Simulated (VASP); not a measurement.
# InSe2 (P4/nmm) in VASP: single point with PBEsol

Aim: the single point of InSe2 with PBEsol.

Everything below comes from runs of VASP 6.6.1. Logs are shortened: lines on timing, memory, paths and dates and some standing lists are left out, and cuts for length are marked.

**1. The cell of the first run**

The structure is tetragonal, space group P4/nmm (No. 129). The conventional cell has a = 3.895 Å, b = 3.895 Å, c = 9.626 Å, α = 90.00°, β = 90.00°, γ = 90.00°. In (site symmetry 4mm) has 9 Se at 2.84 to 3.43 Å within 3.7 Å. Within 4.1 Å of Se (site symmetry 4mm) lie 5 In at 2.84 to 3.28 Å and 12 Se at 3.77 to 4.03 Å. Se (site symmetry -4m2) has 4 Se at 2.75 Å and 4 In at 3.43 Å within 3.6 Å.

**2. Single point, PBEsol**

INCAR reads:

```
SYSTEM = InSe2
ALGO = Normal
EDIFF = 1E-6
ENCUT = 520
GGA = PS
ISIF = 2
ISMEAR = 0
LASPH = .True.
LCHARG = .False.
LREAL = .False.
LWAVE = .False.
NBANDS = 34
NELM = 60
PREC = Accurate
SIGMA = 0.1
```

KPOINTS reads:

```
k-points
0
Gamma
  10 10 4
  0 0 0
```

POSCAR reads:

```
InSe2
1.0
    3.8948930000      0.0000000000      0.0000000000
    0.0000000000      3.8948930000      0.0000000000
    0.0000000000      0.0000000000      9.6262310000
In Se
2 4
Direct
    0.0000000000      0.5000000000      0.7064680000
    0.5000000000      0.0000000000      0.2935320000
    0.0000000000      0.5000000000      0.3662120000
    0.5000000000      0.0000000000      0.6337880000
    0.0000000000      0.0000000000      0.0000000000
    0.5000000000      0.5000000000      0.0000000000
```

Potentials or basis: VASP PAW PBE potentials, release 64 (In_d, Se).

The run is started by

```bash
$ cat potpaw_PBE.64/In_d/POTCAR potpaw_PBE.64/Se/POTCAR > POTCAR
$ mpirun -np 1 vasp_std > vasp.out
```

OUTCAR:

```text
SYSTEM = InSe2
   EDIFF = 1E-6
   ENCUT = 520
   GGA = PS
   ISIF = 2
   ISMEAR = 0
   LASPH = .True.
   LREAL = .False.
   NELM = 60
   PREC = Accurate

 ion  position               nearest neighbor table
   1  0.000  0.500  0.706-   4 2.84   4 2.84   4 2.84   4 2.84   3 3.28
   2  0.500  0.000  0.294-   3 2.84   3 2.84   3 2.84   3 2.84   4 3.28
   3  0.000  0.500  0.366-   2 2.84   2 2.84   2 2.84   2 2.84   1 3.28
   4  0.500  0.000  0.634-   1 2.84   1 2.84   1 2.84   1 2.84   2 3.28
   5  0.000  0.000  0.000-   6 2.75   6 2.75   6 2.75   6 2.75
   6  0.500  0.500  0.000-   5 2.75   5 2.75   5 2.75   5 2.75

  LATTYP: Found a simple tetragonal cell.
 ALAT       =     3.8948930000
 C/A-ratio  =     2.4715007575

  Lattice vectors:

 A1 = (   3.8948930000,   0.0000000000,   0.0000000000)
 A2 = (   0.0000000000,   3.8948930000,   0.0000000000)
 A3 = (   0.0000000000,   0.0000000000,   9.6262310000)

Analysis of symmetry for initial positions (statically):
=====================================================================
 Subroutine PRICEL returns:
 Original cell was already a primitive cell.

 Routine SETGRP: Setting up the symmetry group for a
 simple tetragonal supercell.

 Subroutine GETGRP returns: Found 16 space group operations
 (whereof  8 operations were pure point group operations)
 out of a pool of 16 trial point group operations.

The static configuration has the point symmetry D_2d.
 The point group associated with its full space group is D_4h.

Analysis of symmetry for dynamics (positions and initial velocities):
=====================================================================
 Subroutine PRICEL returns:
 Original cell was already a primitive cell.

 Routine SETGRP: Setting up the symmetry group for a
 simple tetragonal supercell.

 Subroutine GETGRP returns: Found 16 space group operations
 (whereof  8 operations were pure point group operations)
 out of a pool of 16 trial point group operations.

The dynamic configuration has the point symmetry D_2d.
 The point group associated with its full space group is D_4h.

 Subroutine INISYM returns: Found 16 space group operations
 (whereof  8 operations are pure point group operations),
 and found     1 'primitive' translations

----------------------------------------------------------------------------------------

                                     Primitive cell

  volume of cell :     146.0318

  direct lattice vectors                    reciprocal lattice vectors
     3.894893000  0.000000000  0.000000000     0.256746463  0.000000000  0.000000000
     0.000000000  3.894893000  0.000000000     0.000000000  0.256746463  0.000000000
     0.000000000  0.000000000  9.626231000     0.000000000  0.000000000  0.103882818

  length of vectors
     3.894893000  3.894893000  9.626231000     0.256746463  0.256746463  0.103882818

  position of ions in fractional coordinates (direct lattice)
     0.000000000  0.500000000  0.706468000
     0.500000000  0.000000000  0.293532000
     0.000000000  0.500000000  0.366212000
     0.500000000  0.000000000  0.633788000
     0.000000000  0.000000000  0.000000000
     0.500000000  0.500000000  0.000000000

  ion indices of the primitive-cell ions
   primitive index   ion index
                 1           1
                 2           2
                 3           3
                 4           4
                 5           5
                 6           6

----------------------------------------------------------------------------------------

 KPOINTS: k-points

Automatic generation of k-mesh.
 Grid dimensions read from file:
 generate k-points for:   10   10    4

 Generating k-lattice:

  Cartesian coordinates                     Fractional coordinates (reciprocal lattice)
     0.025674646  0.000000000  0.000000000     0.100000000  0.000000000  0.000000000
     0.000000000  0.025674646  0.000000000     0.000000000  0.100000000  0.000000000
     0.000000000  0.000000000  0.025970704     0.000000000  0.000000000  0.250000000

  Length of vectors
     0.025674646  0.025674646  0.025970704

  Shift w.r.t. Gamma in fractional coordinates (k-lattice)
     0.000000000  0.000000000  0.000000000

 Subroutine IBZKPT returns following result:
 ===========================================

 Found     63 irreducible k-points:

 Following reciprocal coordinates:
            Coordinates               Weight
  0.000000  0.000000  0.000000      1.000000
  0.100000  0.000000  0.000000      4.000000
  0.200000  0.000000  0.000000      4.000000
  0.300000  0.000000  0.000000      4.000000
  0.400000  0.000000  0.000000      4.000000
  0.500000  0.000000  0.000000      2.000000
[... 16 lines left out ...]
  0.100000  0.000000  0.250000      8.000000
  0.200000  0.000000  0.250000      8.000000
 [... further k-points ...]
   k-points           NKPTS =     63   k-points in BZ     NKDIM =     63   number of bands    NBANDS=     34
   number of dos      NEDOS =    301   number of ions     NIONS =      6
   total plane-waves  NPLWV =  64800
   dimension x,y,z NGX =    30 NGY =   30 NGZ =   72
   dimension x,y,z NGXF=    60 NGYF=   60 NGZF=  144
   ions per type =               2   4
   NGX,Y,Z   is equivalent  to a cutoff of  12.80, 12.80, 12.43 a.u.
   NGXF,Y,Z  is equivalent  to a cutoff of  25.61, 25.61, 24.87 a.u.
 SYSTEM =  InSe2
   PREC   = accura    normal or accurate (medium, high low for compatibility)
   ISTART =      0    job   : 0-new  1-cont  2-samecut
   ICHARG =      2    charge: 1-file 2-atom 10-const
   ISPIN  =      1    spin polarized calculation?
   LNONCOLLINEAR =      F non collinear calculations
   LSORBIT =      F    spin-orbit coupling
   LASPH  =      T    aspherical Exc in radial PAW
   ENCUT  =  520.0 eV  38.22 Ry    6.18 a.u.   7.24  7.24 17.90*2*pi/ulx,y,z
   NELM   =     60;   NELMIN=  2; NELMDL= -5     # of ELM steps
   EDIFF  = 0.1E-05   stopping-criterion for ELM
   LREAL  =      F    real-space projection
   EDIFFG = 0.1E-04   stopping-criterion for IOM
   NSW    =      0    number of steps for IOM
   IBRION =     -1    ionic relax: 0-MD 1-quasi-New 2-CG
   NFREE  =      0    steps in history (QN), initial steepest desc. (CG)
   ISIF   =      2    stress and relaxation
   ISYM   =      2    0-nonsym 1-usesym 2-fastsym
   POTIM  = 0.5000    time-step for ionic-motion
   TEBEG  =    0.0;   TEEND  =   0.0 temperature during run
   PSTRESS=    0.0 pullay stress
   NELECT =      50.0000    total number of electrons
   NUPDOWN=      -1.0000    fix difference up-down
   EMIN   =  10.00;   EMAX   =-10.00  energy-range for DOS
   EFERMI =   0.00;   METHOD = LEGACY
   ISMEAR =     0;   SIGMA  =   0.10  broadening in eV -4-tet -1-fermi 0-gaus
   EFERMI_NEDOS =   21; number of points for ismear=-14 and -15
   IALGO  =     38    algorithm
   IMIX   =      4    mixing-type and parameters
     AMIX     =   0.40;   BMIX     =  1.00
     AMIX_MAG =   1.60;   BMIX_MAG =  1.00
  volume/ion in A,a.u.               =      24.34       164.25
  Fermi-wavevector in a.u.,A,eV,Ry     =   1.145291  2.164286 17.846635  1.311691
  Thomas-Fermi vector in A             =   2.281980
   LORBIT       =      0    0 simple, 1 ext, 2 COOP (PROOUT), +10 PAW based schemes
   GGA     = PS    functional components
   LHFCALC =     F    Hartree Fock is set to
   AEXX    =    0.0000 exact exchange contribution
   IVDW    =     0    specifies the selected vdW correction
   LEPSILON=     F    determine dielectric tensor
   LRPA    =     F    only Hartree local field effects (RPA)
 non-spin polarized calculation
 Gauss-broadening in eV      SIGMA  =   0.10
  energy-cutoff  :      520.00
  volume of cell :      146.03
 maximum number of plane-waves:      3972
 NGX is ok and might be reduce to    30

 number of electron      49.9999991 magnetization

 Free energy of the ion-electron system (eV)
  ---------------------------------------------------
  ext. energy  EPLUGINS =         0.00000000
  ---------------------------------------------------
  free energy    TOTEN  =       -22.64964293 eV

  energy without entropy =      -22.63475950  energy(sigma->0) =      -22.64220121

 E-fermi :   4.9089     XC(G=0): -10.0449

 val. band max:        4.8859917907   @ k =   0.1000   0.1000   0.5000
 cond. band min:       4.9096722155   @ k =   0.1000   0.1000   0.2500
 fundamental gap:      0.0236804249
 Fermi energy:         4.9089177989

 k-point     1 :       0.0000    0.0000    0.0000
  band No.  band energies     occupation
      1     -10.2080      2.00000
      2      -9.6654      2.00000
      3      -9.6051      2.00000
      4      -9.4612      2.00000
      5      -9.4579      2.00000
      6      -9.4230      2.00000
[... 26 lines left out ...]
     33      11.0855      0.00000
     34      11.0955      0.00000

 k-point     2 :       0.1000    0.0000    0.0000
  band No.  band energies     occupation
      1     -10.1306      2.00000
      2      -9.6516      2.00000
      3      -9.5869      2.00000
      4      -9.4554      2.00000
      5      -9.4519      2.00000
      6      -9.4274      2.00000
[... 26 lines left out ...]
     33      10.8710      0.00000
     34      10.9050      0.00000

 k-point     3 :       0.2000    0.0000    0.0000
  band No.  band energies     occupation
      1      -9.9069      2.00000
      2      -9.6168      2.00000
      3      -9.5358      2.00000
      4      -9.4467      2.00000
      5      -9.4455      2.00000
      6      -9.4311      2.00000
[... 26 lines left out ...]
     33      10.4174      0.00000
     34      10.7260      0.00000

 k-point     4 :       0.3000    0.0000    0.0000
  band No.  band energies     occupation
      1      -9.6263      2.00000
      2      -9.5764      2.00000
      3      -9.4705      2.00000
      4      -9.4598      2.00000
      5      -9.4421      2.00000
      6      -9.4406      2.00000
[... 26 lines left out ...]
     33      10.4791      0.00000
     34      10.4949      0.00000

 k-point     5 :       0.4000    0.0000    0.0000
  band No.  band energies     occupation
      1      -9.5436      2.00000
      2      -9.5320      2.00000
      3      -9.4892      2.00000
      4      -9.4754      2.00000
      5      -9.4565      2.00000
      6      -9.4558      2.00000
[... 621 lines left out ...]
 k-point    22 :       0.0000    0.0000    0.2500
  band No.  band energies     occupation
      1     -10.2053      2.00000
      2      -9.6611      2.00000
      3      -9.6084      2.00000
      4      -9.4608      2.00000
      5      -9.4584      2.00000
      6      -9.4226      2.00000
[... 26 lines left out ...]
     33      11.0485      0.00000
     34      11.0753      0.00000

 k-point    23 :       0.1000    0.0000    0.2500
  band No.  band energies     occupation
      1     -10.1281      2.00000
      2      -9.6459      2.00000
      3      -9.5914      2.00000
      4      -9.4550      2.00000
      5      -9.4524      2.00000
      6      -9.4266      2.00000
[... 26 lines left out ...]
     33      10.9360      0.00000
     34      11.1193      0.00000

 k-point    24 :       0.2000    0.0000    0.2500
  band No.  band energies     occupation
      1      -9.9059      2.00000
      2      -9.6053      2.00000
      3      -9.5452      2.00000
      4      -9.4472      2.00000
      5      -9.4443      2.00000
      6      -9.4317      2.00000
[... 26 lines left out ...]
     33      10.4654      0.00000
     34      11.2305      0.00000

 [... further k-points ...]

------------------------ aborting loop because EDIFF is reached ----------------------------------------

  FORCE on cell =-STRESS in cart. coord.  units (eV):
  Direction    XX          YY          ZZ          XY          YZ          ZX
  --------------------------------------------------------------------------------------
  -------------------------------------------------------------------------------------
  Total       -3.5093172     -3.5093172     -1.9587616      0.0000000      0.0000000      0.0000000
  in kB      -38.5022284    -38.5022284    -21.4904163      0.0000000      0.0000000      0.0000000
  external PRESSURE =     -32.8316244 kB  Pullay stress =       0.0000000 kB

 VOLUME and BASIS-vectors are now :
 -----------------------------------------------------------------------------
  energy-cutoff  :      520.00
  volume of cell :      146.03
      direct lattice vectors                 reciprocal lattice vectors
     3.894893000  0.000000000  0.000000000     0.256746463  0.000000000  0.000000000
     0.000000000  3.894893000  0.000000000     0.000000000  0.256746463  0.000000000
     0.000000000  0.000000000  9.626231000     0.000000000  0.000000000  0.103882818

 POSITION                                       TOTAL-FORCE (eV/Angst)
 -----------------------------------------------------------------------------------
      0.00000      1.94745      6.80062        -0.000000      0.000000     -0.101434
      1.94745      0.00000      2.82561        -0.000000      0.000000      0.101434
      0.00000      1.94745      3.52524        -0.000000     -0.000000     -0.049607
      1.94745      0.00000      6.10099        -0.000000      0.000000      0.049607
      0.00000      0.00000      0.00000        -0.000000     -0.000000      0.000000
      1.94745      1.94745      0.00000         0.000000      0.000000      0.000000
 -----------------------------------------------------------------------------------
    total drift:                                0.000000      0.000000      0.000000

  FREE ENERGIE OF THE ION-ELECTRON SYSTEM (eV)
  ---------------------------------------------------
  free  energy   TOTEN  =       -22.6496429253 eV

  energy  without entropy=      -22.6347594989  energy(sigma->0) =      -22.64220121
```

Run time: 4.5 min. Hardware: 1 thread of Intel Xeon 8481C, shared host; peak memory 0.4 GiB.

What came out:

* Free energy: -22.6496 eV
* Pressure: -3.3 GPa
* Largest force: 0.101 eV/Å
* Band gap on the k mesh: zero (bands 25 and 26 overlap by 2.10 eV)

Forces on the atoms (eV/Å):
```
In   0.000  0.000 -0.101
In   0.000  0.000  0.101
Se   0.000  0.000 -0.050
Se   0.000  0.000  0.050
Se   0.000  0.000  0.000
Se   0.000  0.000  0.000
```

Caveat: the cell stands under tension; the PAW data sets were made with another functional, which shifts forces and pressure a little; spin-orbit coupling is left out, which moves the levels of the heavy elements.

The gap in the log of VASP goes by the Fermi energy; the results here count the filled bands.